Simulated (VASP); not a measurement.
# W3S in VASP: relaxation of the atoms with PBE

Aim: the relaxation of the atoms of W3S with PBE.

All numbers are computed with VASP 6.6.1; they aren't measurements. Logs are shortened: lines on timing, memory, paths and dates and some standing lists are left out, and cuts for length are marked.

## (1) The cell of the first run

The cell holds a slab with vacuum, 4 atoms: a = 2.757 Å, b = 2.757 Å, c = 19.856 Å, α = 90.00°, β = 90.00°, γ = 109.47°.

## (2) Relaxation of the atoms, PBE

File INCAR:

```
SYSTEM = W3S
  PREC = Accurate
  ENCUT = 450
  EDIFF = 1E-7
  ISMEAR = 0
  SIGMA = 0.1
  LREAL = .False.
  LASPH = .True.
  NELM = 120
  ALGO = Normal
  ISIF = 2
  LWAVE = .False.
  LCHARG = .False.
  LDIPOL = .True.
  IDIPOL = 3
  DIPOL = 0.5 0.5 0.362
  GGA = PE
  IBRION = 2
  NSW = 36
  EDIFFG = -0.025
  GGA_COMPAT = .False.
  NELMIN = 4
  NELMDL = -8
```

File KPOINTS:

```
Automatic mesh
0
Gamma
  10 10 1
  0 0 0
```

File POSCAR:

```
W3S
1.0
    2.7571643582      0.0000000000      0.0000000000
   -0.9190547861      2.5994794860      0.0000000000
    0.0000000000      0.0000000000     19.8562161274
W S
3 1
Selective dynamics
Direct
    0.5000000000      0.5000000000      0.2014482505  F F F
    0.0000000000      0.0000000000      0.3111437109  F F F
    0.5000000000      0.5000000000      0.4208362799  F F F
    0.8333333333      1.1666666667      0.5140382276  F F T
```

Potentials or basis: VASP PAW PBE potentials, release 64 (W_sv, S).

Launch:

```
> cat potpaw_PBE.64/W_sv/POTCAR potpaw_PBE.64/S/POTCAR > POTCAR
> mpirun -np 1 vasp_std > vasp.out
```

OUTCAR:

```text
SYSTEM = W3S
   PREC = Accurate
   ENCUT = 450
   EDIFF = 1E-7
   ISMEAR = 0
   LREAL = .False.
   LASPH = .True.
   NELM = 120
   ISIF = 2
   GGA = PE
   IBRION = 2
   NSW = 36
   EDIFFG = -0.025
   NELMIN = 4
   NELMDL = -8

 ion  position               nearest neighbor table
   1  0.500  0.500  0.201-   2 2.70   2 2.70   2 3.13   2 3.13
   2  0.000  0.000  0.311-   3 2.70   3 2.70   1 2.70   1 2.70   3 3.13   3 3.13   1 3.13   1 3.13

   3  0.500  0.500  0.421-   4 2.38   4 2.55   4 2.55   2 2.70   2 2.70   2 3.13   2 3.13
   4  0.833  0.167  0.514-   3 2.38   3 2.55   3 2.55

  LATTYP: Found a base centered orthorhombic cell.
 ALAT       =     3.1836991688
 B/A-ratio  =     1.4142135624
 C/A-ratio  =     6.2368380537

  Lattice vectors:

 A1 = (   2.7571643582,   0.0000000000,   0.0000000000)
 A2 = (  -0.9190547861,   2.5994794860,   0.0000000000)
 A3 = (   0.0000000000,   0.0000000000,  19.8562161274)

Analysis of symmetry for initial positions (statically):
=====================================================================
 Subroutine PRICEL returns:
 Original cell was already a primitive cell.

 Routine SETGRP: Setting up the symmetry group for a
 base centered orthorhombic supercell.

 Subroutine GETGRP returns: Found  2 space group operations
 (whereof  2 operations were pure point group operations)
 out of a pool of  8 trial point group operations.

The static configuration has the point symmetry C_1h.

Analysis of symmetry for dynamics (positions and initial velocities):
=====================================================================
 Subroutine PRICEL returns:
 Original cell was already a primitive cell.

 Routine SETGRP: Setting up the symmetry group for a
 base centered orthorhombic supercell.

 Subroutine GETGRP returns: Found  2 space group operations
 (whereof  2 operations were pure point group operations)
 out of a pool of  8 trial point group operations.

The dynamic configuration has the point symmetry C_1h.

Analysis of constrained symmetry for selective dynamics:
=====================================================================
 Subroutine PRICEL returns:
 Original cell was already a primitive cell.
[... 122 lines left out ...]
   PSTRESS=    0.0 pullay stress
   NELECT =      48.0000    total number of electrons
   NUPDOWN=      -1.0000    fix difference up-down
   EMIN   =  10.00;   EMAX   =-10.00  energy-range for DOS
   EFERMI =   0.00;   METHOD = LEGACY
   ISMEAR =     0;   SIGMA  =   0.10  broadening in eV -4-tet -1-fermi 0-gaus
   EFERMI_NEDOS =   21; number of points for ismear=-14 and -15
   IALGO  =     38    algorithm
   IMIX   =      4    mixing-type and parameters
     AMIX     =   0.40;   BMIX     =  1.00
     AMIX_MAG =   1.60;   BMIX_MAG =  1.00
  volume/ion in A,a.u.               =      35.58       240.09
  Fermi-wavevector in a.u.,A,eV,Ry     =   1.139568  2.153470 17.668718  1.298614
  Thomas-Fermi vector in A             =   2.276271
   LORBIT       =      0    0 simple, 1 ext, 2 COOP (PROOUT), +10 PAW based schemes
   GGA     = PE    functional components
   LHFCALC =     F    Hartree Fock is set to
   AEXX    =    0.0000 exact exchange contribution
   IVDW    =     0    specifies the selected vdW correction
   LEPSILON=     F    determine dielectric tensor
   LRPA    =     F    only Hartree local field effects (RPA)
 conjugate gradient relaxation of ions
 non-spin polarized calculation
 Gauss-broadening in eV      SIGMA  =   0.10
  energy-cutoff  :      450.00
  volume of cell :      142.31
 maximum number of plane-waves:      3130
   NGX =  9   NGY =  9   NGZ = 69

 dipolmoment           0.000000      0.000000      0.037716 electrons x Angstroem

--------------------------------------- Ionic step        1  -------------------------------------------

 number of electron      48.0000010 magnetization

 Free energy of the ion-electron system (eV)
  ---------------------------------------------------
  ext. energy  EPLUGINS =         0.00000000
  ---------------------------------------------------
  free energy    TOTEN  =       -41.36413521 eV

  energy without entropy =      -41.34510790  energy(sigma->0) =      -41.35462155

------------------------ aborting loop because EDIFF is reached ----------------------------------------

  FORCE on cell =-STRESS in cart. coord.  units (eV):
  Direction    XX          YY          ZZ          XY          YZ          ZX
  --------------------------------------------------------------------------------------
  -------------------------------------------------------------------------------------
  Total        5.4219367      2.6346295     -1.3996576     -3.9418475     -0.6455250      0.9129094
  in kB       61.0406966     29.6609187    -15.7574832    -44.3777075     -7.2673845     10.2776233
  external PRESSURE =      24.9813774 kB  Pullay stress =       0.0000000 kB
[... 101 lines left out ...]
--------------------------------------- Ionic step        4  -------------------------------------------

 number of electron      48.0000010 magnetization

 dipolmoment           0.000000      0.000000     -0.020912 electrons x Angstroem

 Free energy of the ion-electron system (eV)
  ---------------------------------------------------
  ext. energy  EPLUGINS =         0.00000000
  ---------------------------------------------------
  free energy    TOTEN  =       -41.50030975 eV

  energy without entropy =      -41.48611215  energy(sigma->0) =      -41.49321095

 E-fermi :   2.2548     XC(G=0):  -6.4699

 val. band max:        2.2307632988   @ k =   0.4000   0.1000   0.0000
 cond. band min:       2.2664168024   @ k =   0.4000   0.2000   0.0000
 fundamental gap:      0.0356535036
 Fermi energy:         2.2547800064

 k-point     1 :       0.0000    0.0000    0.0000
  band No.  band energies     occupation
      1     -72.2190      2.00000
      2     -72.0168      2.00000
      3     -71.8410      2.00000
      4     -36.8965      2.00000
      5     -36.4145      2.00000
      6     -36.2328      2.00000
[... 733 lines left out ...]
     27       4.3917      0.00000
     28       4.6261      0.00000

 [... further k-points ...]

------------------------ aborting loop because EDIFF is reached ----------------------------------------

 vacuum level on the upper side and lower side of the slab       (xc-potential included)        -0.264         0.249

  FORCE on cell =-STRESS in cart. coord.  units (eV):
  Direction    XX          YY          ZZ          XY          YZ          ZX
  --------------------------------------------------------------------------------------
  -------------------------------------------------------------------------------------
  Total        7.0999592      3.9994825      2.3712812     -4.3847363     -1.2129114      1.7153146
  in kB       79.9320398     45.0265675     26.6961176    -49.3637923    -13.6550761     19.3111806
  external PRESSURE =      50.5515749 kB  Pullay stress =       0.0000000 kB
[... 19 lines left out ...]
  FREE ENERGIE OF THE ION-ELECTRON SYSTEM (eV)
  ---------------------------------------------------
  free  energy   TOTEN  =       -41.5003097520 eV

  energy  without entropy=      -41.4861121513  energy(sigma->0) =      -41.49321095

 reached required accuracy - stopping structural energy minimisation

 vacuum level on the upper side and lower side of the slab         6.595         7.123
```

CONTCAR:

```text
W3S
   1.00000000000000
     2.7571643581999998    0.0000000000000000    0.0000000000000000
    -0.9190547861000000    2.5994794859999999    0.0000000000000000
     0.0000000000000000    0.0000000000000000   19.8562161273999997
  W               S
     3     1
Selective dynamics
Direct
     0.5000000000000000    0.5000000000000000    0.2014482505000004   F   F   F
     0.0000000000000000    0.0000000000000000    0.3111437108999979   F   F   F
     0.5000000000000000    0.5000000000000000    0.4208362799000014   F   F   F
     0.8333333332999970    0.1666666667000030    0.5071688712466254   F   F   T

  0.00000000E+00  0.00000000E+00  0.00000000E+00
  0.00000000E+00  0.00000000E+00  0.00000000E+00
  0.00000000E+00  0.00000000E+00  0.00000000E+00
  0.00000000E+00  0.00000000E+00  0.00000000E+00
```

Run time: 3.1 min. Hardware: 1 thread of Intel Xeon 6975P-C (Granite Rapids), shared host; peak memory 0.28 GiB.

Results:

```yaml
Free_energy: -41.5003 eV
Energy_gained_by_relaxing: 34.0 meV/atom
Ionic_steps: 4
Band_gap_on_the_k_mesh: zero (bands 24 and 25 overlap by 1.24 eV)
```

The path:
```tsv
step	energy change (eV)	largest force on free atoms (eV/Å)	pressure (GPa)
1	0.0000	1.7647	2.50
2	-0.1149	0.8128	4.01
3	-0.1360	0.0860	4.94
4	-0.1362	0.0078	5.06
```

Final structure:
```xyz
4
Lattice="2.7572 0.0000 0.0000 -0.9191 2.5995 0.0000 0.0000 0.0000 19.8562" Properties=species:S:1:pos:R:3 pbc="T T T"
W     0.9191    1.2997    4.0000
W     0.0000    0.0000    6.1781
W     0.9191    1.2997    8.3562
S     2.1445    0.4332   10.0705
```

Caveat: spin-orbit coupling is left out, which moves the levels of the heavy elements.
